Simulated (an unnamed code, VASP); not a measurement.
One calculation of Bi2Te2Se, two programs

The input INCAR:

```
SYSTEM = Bi2Te2Se
PREC = Accurate ; ENCUT = 520
EDIFF = 1E-6 ; ISMEAR = -1
SIGMA = 0.05 ; LREAL = .False.
LASPH = .True. ; NELM = 100
ALGO = Normal ; ISIF = 2
LWAVE = .False. ; LCHARG = .False.
GGA = PS ; NBANDS = 32
```

The input KPOINTS:

```
Automatic mesh
0
Gamma
  7 7 7
  0 0 0
```

File POSCAR:

```
Bi2Te2Se
1.0
    2.1317629009      1.2307738847     10.4425054564
   -2.1317629009      1.2307738847     10.4425054564
    0.0000000000     -2.4615477695     10.4425054564
Bi Te Se
2 2 1
Direct
    0.3917212400      0.3917212400      0.3917212400
    0.6082787600      0.6082787600      0.6082787600
    0.7804048700      0.7804048700      0.7804048700
    0.2195951300      0.2195951300      0.2195951300
    0.0000000000      0.0000000000      0.0000000000
```

File input.yaml:

```yaml
crystal:
  lattice:
    - [2.1317629009, 1.2307738847, 10.4425054564]
    - [-2.1317629009, 1.2307738847, 10.4425054564]
    - [0.0, -2.4615477695, 10.4425054564]
  atoms:
    - { symbol: Bi, position: [0.39172124, 0.39172124, 0.39172124] }
    - { symbol: Bi, position: [0.60827876, 0.60827876, 0.60827876] }
    - { symbol: Te, position: [0.78040487, 0.78040487, 0.78040487] }
    - { symbol: Te, position: [0.21959513, 0.21959513, 0.21959513] }
    - { symbol: Se, position: [0.0, 0.0, 0.0] }
kpoints:
  mp_grid: { grid: [7, 7, 7] }
scf:
  occupations: { method: fermi_dirac, width: 0.05 }
hamiltonian:
  xc: pbesol
  pseudopotentials: { kind: all_electron, lapw: { basis_error: 0.001 } }
output:
  forces: true
  stress: true
  eigenvalues: true
```

Change from the starting cell: volume scaled by 0.96.

Alike in both runs: task single point; functional PBEsol; k mesh 7 × 7 × 7; occupations fermi-dirac, width 0.05 eV; no spin polarisation.

```csv
,VASP,unnamed code
version,VASP 6.6.1,unnamed code
potentials or method,"VASP PAW PBE potentials, release 64 (Bi_d, Te, Se), cutoff 520 eV","all-electron LAPW, scalar-relativistic"
```

```tsv
	VASP	unnamed code	unnamed code less VASP
gap on the k mesh at the Fermi level (eV)	0.37	0.38	+0.011
least direct gap on the mesh (eV)	0.37	0.38	+0.011
pressure (GPa)	0.6	0.6	-0.02
traceless stress, the component that is largest in VASP (GPa)	-0.04	-0.06	-0.016
rms of the force components (eV/Å)	0.144	0.135	-0.0085
```

VASP's potentials were made for PBE, not for PBEsol. Atom by atom the forces differ by 0.009 eV/Å (rms over components). The unnamed code ran all-electron here, and VASP with PAW potentials.

Neither program's run includes spin-orbit coupling.

How long it took:

|  | VASP | unnamed code |
| --- | --- | --- |
| wall time | not given | 37 s |
| run on | 1 core | 4 threads |
| processor | Intel Xeon 6975P-C (Granite Rapids) | AMD EPYC 7R43 (Zen 3) |
| launch command | `mpirun -np 1 vasp_std > vasp.out` | `dft run input.yaml --threads 4 --pin off --max-ram 12288MiB --backend cpu --events-out ev --progress --plain --runs-dir out` |

Each run was timed once on a shared host, so it is rough. A run may also have computed things that aren't shown. The unnamed code was a development build.
